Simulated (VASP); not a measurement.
# WS2 in VASP: single point with PBEsol

Aim: the single point of WS2 with PBEsol.

Everything below comes from runs of VASP 6.6.1. Logs are shortened: lines on timing, memory, paths and dates and some standing lists are left out, and cuts for length are marked.

## Step 1: The cell of the first run

The cell holds a slab with vacuum, 3 atoms: a = 3.186 Å, b = 3.186 Å, c = 21.340 Å, α = 90.00°, β = 90.00°, γ = 120.00°.

## Step 2: Single point, PBEsol

The input, INCAR:

```
SYSTEM = WS2
ALGO = Normal ; DIPOL = 0.5 0.5 0.422
EDIFF = 1E-6 ; ENCUT = 400
GGA = PS ; GGA_COMPAT = .FALSE.
IDIPOL = 3 ; ISIF = 2
ISMEAR = 0 ; LASPH = .TRUE.
LCHARG = .TRUE. ; LDIPOL = .TRUE.
LELF = .TRUE. ; LREAL = .FALSE.
LVACPOTAV = .TRUE. ; LVHAR = .TRUE.
LWAVE = .FALSE. ; NBANDS = 20
NELM = 120 ; NELMDL = -8
PREC = Accurate ; SIGMA = 0.04
```

The input, KPOINTS:

```
k-points
0
G
  12 12 1
  0 0 0
```

The input, POSCAR:

```
WS2
1.0
    3.1860458675      0.0000000000      0.0000000000
   -1.5930229338      2.7591966589      0.0000000000
    0.0000000000      0.0000000000     21.3400000000
S W
2 1
Direct
    0.6666666667      0.3333333333      0.3487997250
    0.6666666667      0.3333333333      0.4947901012
    0.3333333333      0.6666666667      0.4217905675
```

Potentials or basis: VASP PAW PBE potentials, release 64 (S, W_sv).

Command:

```
cat potpaw_PBE.64/S/POTCAR potpaw_PBE.64/W_sv/POTCAR > POTCAR
mpirun -np 1 vasp_std > vasp.out
```

OUTCAR:

```text
SYSTEM = WS2
   EDIFF = 1E-6
   ENCUT = 400
   GGA = PS
   ISIF = 2
   ISMEAR = 0
   LASPH = .TRUE.
   LREAL = .FALSE.
   NELM = 120
   NELMDL = -8
   PREC = Accurate

 ion  position               nearest neighbor table
   1  0.667  0.333  0.349-   3 2.41   3 2.41   3 2.41
   2  0.667  0.333  0.495-   3 2.41   3 2.41   3 2.41
   3  0.333  0.667  0.422-   1 2.41   1 2.41   1 2.41   2 2.41   2 2.41   2 2.41

  LATTYP: Found a hexagonal cell.
 ALAT       =     3.1860458675
 C/A-ratio  =     6.6979575585

  Lattice vectors:

 A1 = (   3.1860458675,   0.0000000000,   0.0000000000)
 A2 = (  -1.5930229338,   2.7591966589,   0.0000000000)
 A3 = (   0.0000000000,   0.0000000000,  21.3400000000)

Analysis of symmetry for initial positions (statically):
=====================================================================
 Subroutine PRICEL returns:
 Original cell was already a primitive cell.

 Routine SETGRP: Setting up the symmetry group for a
 hexagonal supercell.

 Subroutine GETGRP returns: Found 12 space group operations
 (whereof  6 operations were pure point group operations)
 out of a pool of 24 trial point group operations.

The static configuration has the point symmetry C_3v.
 The point group associated with its full space group is D_3h.

Analysis of symmetry for dynamics (positions and initial velocities):
=====================================================================
 Subroutine PRICEL returns:
 Original cell was already a primitive cell.

 Routine SETGRP: Setting up the symmetry group for a
 hexagonal supercell.

 Subroutine GETGRP returns: Found 12 space group operations
 (whereof  6 operations were pure point group operations)
 out of a pool of 24 trial point group operations.

The dynamic configuration has the point symmetry C_3v.
 The point group associated with its full space group is D_3h.

 Subroutine INISYM returns: Found 12 space group operations
 (whereof  6 operations are pure point group operations),
 and found     1 'primitive' translations

----------------------------------------------------------------------------------------

                                     Primitive cell

  volume of cell :     187.5984

  direct lattice vectors                    reciprocal lattice vectors
     3.186045867  0.000000000  0.000000000     0.313868677  0.181212165  0.000000000
    -1.593022934  2.759196659  0.000000000     0.000000000  0.362424330  0.000000000
     0.000000000  0.000000000 21.340000000     0.000000000  0.000000000  0.046860356
[... 82 lines left out ...]
   EDIFFG = 0.1E-04   stopping-criterion for IOM
   NSW    =      0    number of steps for IOM
   IBRION =     -1    ionic relax: 0-MD 1-quasi-New 2-CG
   NFREE  =      0    steps in history (QN), initial steepest desc. (CG)
   ISIF   =      2    stress and relaxation
   ISYM   =      2    0-nonsym 1-usesym 2-fastsym
   POTIM  = 0.5000    time-step for ionic-motion
   TEBEG  =    0.0;   TEEND  =   0.0 temperature during run
   PSTRESS=    0.0 pullay stress
   NELECT =      26.0000    total number of electrons
   NUPDOWN=      -1.0000    fix difference up-down
   EMIN   =  10.00;   EMAX   =-10.00  energy-range for DOS
   EFERMI =   0.00;   METHOD = LEGACY
   ISMEAR =     0;   SIGMA  =   0.04  broadening in eV -4-tet -1-fermi 0-gaus
   EFERMI_NEDOS =   21; number of points for ismear=-14 and -15
   IALGO  =     38    algorithm
   IMIX   =      4    mixing-type and parameters
     AMIX     =   0.40;   BMIX     =  1.00
     AMIX_MAG =   1.60;   BMIX_MAG =  1.00
  volume/ion in A,a.u.               =      62.53       421.99
  Fermi-wavevector in a.u.,A,eV,Ry     =   0.847207  1.600989  9.765716  0.717760
  Thomas-Fermi vector in A             =   1.962676
   LORBIT       =      0    0 simple, 1 ext, 2 COOP (PROOUT), +10 PAW based schemes
   GGA     = PS    functional components
   LHFCALC =     F    Hartree Fock is set to
   AEXX    =    0.0000 exact exchange contribution
   IVDW    =     0    specifies the selected vdW correction
   LEPSILON=     F    determine dielectric tensor
   LRPA    =     F    only Hartree local field effects (RPA)
 non-spin polarized calculation
 Gauss-broadening in eV      SIGMA  =   0.04
  energy-cutoff  :      400.00
  volume of cell :      187.60
 maximum number of plane-waves:      3437
 NGX is ok and might be reduce to    24
   NGX = 11   NGY = 11   NGZ = 69

 number of electron      25.9999997 magnetization

 dipolmoment           0.000000      0.000000     -0.001257 electrons x Angstroem

 Free energy of the ion-electron system (eV)
  ---------------------------------------------------
  ext. energy  EPLUGINS =         0.00000000
  ---------------------------------------------------
  free energy    TOTEN  =       -25.23254076 eV

  energy without entropy =      -25.23254076  energy(sigma->0) =      -25.23254076

 E-fermi :  -1.7830     XC(G=0):  -3.6400

 val. band max:       -2.1949886499   @ k =   0.0000   0.0000   0.0000
 cond. band min:      -0.4360266726   @ k =   0.3333   0.3333   0.0000
 fundamental gap:      1.7589619773
 Fermi energy:        -1.7830363271

 k-point     1 :       0.0000    0.0000    0.0000
  band No.  band energies     occupation
      1     -76.1632      2.00000
      2     -40.4064      2.00000
      3     -40.2568      2.00000
      4     -40.2568      2.00000
      5     -16.9561      2.00000
      6     -15.2678      2.00000
[... 426 lines left out ...]
     19       4.8654      0.00000
     20       7.1487      0.00000

------------------------ aborting loop because EDIFF is reached ----------------------------------------

  FORCE on cell =-STRESS in cart. coord.  units (eV):
  Direction    XX          YY          ZZ          XY          YZ          ZX
  --------------------------------------------------------------------------------------
  -------------------------------------------------------------------------------------
  Total       -1.3290262     -1.3290262     -0.2949964      0.0000000      0.0000000      0.0000000
  in kB      -11.3505014    -11.3505014     -2.5194063      0.0000000      0.0000000      0.0000000
  external PRESSURE =      -8.4068030 kB  Pullay stress =       0.0000000 kB

 VOLUME and BASIS-vectors are now :
 -----------------------------------------------------------------------------
  energy-cutoff  :      400.00
  volume of cell :      187.60
      direct lattice vectors                 reciprocal lattice vectors
     3.186045867  0.000000000  0.000000000     0.313868677  0.181212165  0.000000000
    -1.593022934  2.759196659  0.000000000     0.000000000  0.362424330  0.000000000
     0.000000000  0.000000000 21.340000000     0.000000000  0.000000000  0.046860356

 POSITION                                       TOTAL-FORCE (eV/Angst)
 -----------------------------------------------------------------------------------
      1.59302      0.91973      7.44339        -0.000000      0.000000      0.086684
      1.59302      0.91973     10.55882        -0.000000      0.000000     -0.086684
     -0.00000      1.83946      9.00101         0.000000      0.000000      0.000000
 -----------------------------------------------------------------------------------
    total drift:                               -0.000000      0.000000     -0.185983

  FREE ENERGIE OF THE ION-ELECTRON SYSTEM (eV)
  ---------------------------------------------------
  free  energy   TOTEN  =       -25.2325407592 eV

  energy  without entropy=      -25.2325407592  energy(sigma->0) =      -25.23254076

 vacuum level on the upper side and lower side of the slab         3.534         3.559
```

OSZICAR:

```text
N       E                     dE             d eps       ncg     rms          rms(c)
DAV:   1     0.158679986256E+03    0.15868E+03   -0.12393E+04   912   0.852E+02
DAV:   2    -0.139110839159E+02   -0.17259E+03   -0.16816E+03   996   0.226E+02
DAV:   3    -0.263657165968E+02   -0.12455E+02   -0.12383E+02  1040   0.609E+01
DAV:   4    -0.265752749605E+02   -0.20956E+00   -0.20923E+00   984   0.886E+00
[... 15 lines left out ...]
DAV:  20    -0.252325183848E+02   -0.38896E-04   -0.28235E-06   876   0.827E-03    0.604E-03
DAV:  21    -0.252325337880E+02   -0.15403E-04   -0.66424E-07   808   0.382E-03    0.488E-03
DAV:  22    -0.252325374328E+02   -0.36448E-05   -0.86046E-08   636   0.156E-03    0.199E-03
DAV:  23    -0.252325404322E+02   -0.29994E-05   -0.13897E-07   664   0.144E-03    0.197E-03
DAV:  24    -0.252325407592E+02   -0.32699E-06   -0.32083E-08   632   0.920E-04
   1 F= -.25232541E+02 E0= -.25232541E+02  d E =-.135430E-49
```

stdout:

```text
POSCAR found type information on POSCAR S W
 POSCAR found :  2 types and       3 ions
 scaLAPACK will be used
 -----------------------------------------------------------------------------
|                                                                             |
[... 23 lines left out ...]
|     field-free region was found. Please increase the size of  your cell     |
|     in the dimension of the dipole correction to obtain accurate            |
|     workfunction values.                                                    |
|                                                                             |
 -----------------------------------------------------------------------------
```

Wall time 68 s (1 thread of Intel Xeon 8481C, shared host); peak memory 0.27 GiB.

What came out:

| Item | Value |
| --- | --- |
| Free energy | -25.2325 eV |
| Largest force | 0.087 eV/Å |
| Band gap on the k mesh | 1.76 eV (least direct gap 1.77 eV) |

Forces on the atoms (eV/Å):
```
S    0.000  0.000  0.087
S    0.000  0.000 -0.087
W    0.000  0.000  0.000
```

Caveat: the PAW data sets were made with another functional, which shifts forces and pressure a little; spin-orbit coupling is left out, which moves the levels of the heavy elements.
